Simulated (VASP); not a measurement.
A run of VASP 6.6.1 is set up as follows.

INCAR

```
ALGO = Normal ; EDIFF = 1E-6
ENCUT = 520 ; GGA = PE
ISIF = 2 ; ISMEAR = 0
LASPH = True ; LCHARG = True
LELF = True ; LREAL = Auto
LVHAR = True ; LWAVE = False
NBANDS = 48 ; NELM = 80
PREC = Accurate ; SIGMA = 0.02
```

KPOINTS

```
k-points
0
Gamma
  2 2 2
```

File POSCAR:

```
Si
1.0
    0.0000000000      5.4300000000      5.4300000000
    5.4300000000      0.0000000000      5.4300000000
    5.4300000000      5.4300000000      0.0000000000
Si
17
Direct
   -0.0028441989      0.0030922652      0.0028504604
    0.1260787293      0.1246372928      0.1246444751
   -0.0028225599      0.0029822284      0.4969365562
    0.1235173112      0.1310930018      0.6226832413
   -0.0028581952      0.4968837937      0.0029055249
    0.1236277164      0.6229496317      0.1304833333
    0.0016717311      0.4996975138      0.4991146409
    0.1235480663      0.6227911602      0.6227574586
    0.4999693370     -0.0000279006      0.0000604972
    0.6249611418      0.1244911602      0.1244104972
    0.5039089319      0.0027041436      0.4967039595
    0.6249646409      0.1244303867      0.6262044199
    0.5039294659      0.4967930018      0.0024779006
    0.6249569061      0.6261092081      0.1244414365
    0.5039116943      0.4967166667      0.4967444751
    0.6331195212      0.6223701657      0.6221985267
    0.2516061694      0.7497094843      0.7491483425
```

Potentials or basis: VASP PAW PBE potentials, release 64 (Si).

Launch:

```bash
$ cat potpaw_PBE.64/Si/POTCAR > POTCAR
$ mpirun -np 1 vasp_std > vasp.out
```

Q: Estimate the band gap on the k mesh.

A: Zero (bands 34 and 35 overlap by 0.25 eV).

Q: What does it give for the pressure?

A: 5.3 GPa.

Q: What does it give for the largest force?

A: 0.027 eV/Å.

Forces in eV/Å, atoms in the order of the input:
```
Si  -0.025  0.004  0.004
Si  -0.014  0.015  0.013
Si  -0.004  0.022  0.004
Si   0.000  0.000  0.003
Si  -0.004  0.003  0.026
Si   0.006  0.008 -0.005
Si  -0.002  0.001  0.002
Si  -0.004 -0.001 -0.002
Si  -0.002  0.001  0.002
Si  -0.008 -0.014 -0.014
Si   0.004 -0.005 -0.015
Si   0.013  0.008 -0.013
Si   0.004 -0.014 -0.003
Si   0.014 -0.014  0.007
Si   0.014 -0.005 -0.003
Si   0.009 -0.009 -0.009
Si  -0.002  0.001  0.003
```

Caveat: the k points lie up to 0.50 Å⁻¹ apart.

Run time: the PBE single point behind this (17 atoms in its input) took 2.3 min of wall time on one MPI rank of Intel Xeon 6975P-C (Granite Rapids). The host was shared with other jobs, which can slow a run.
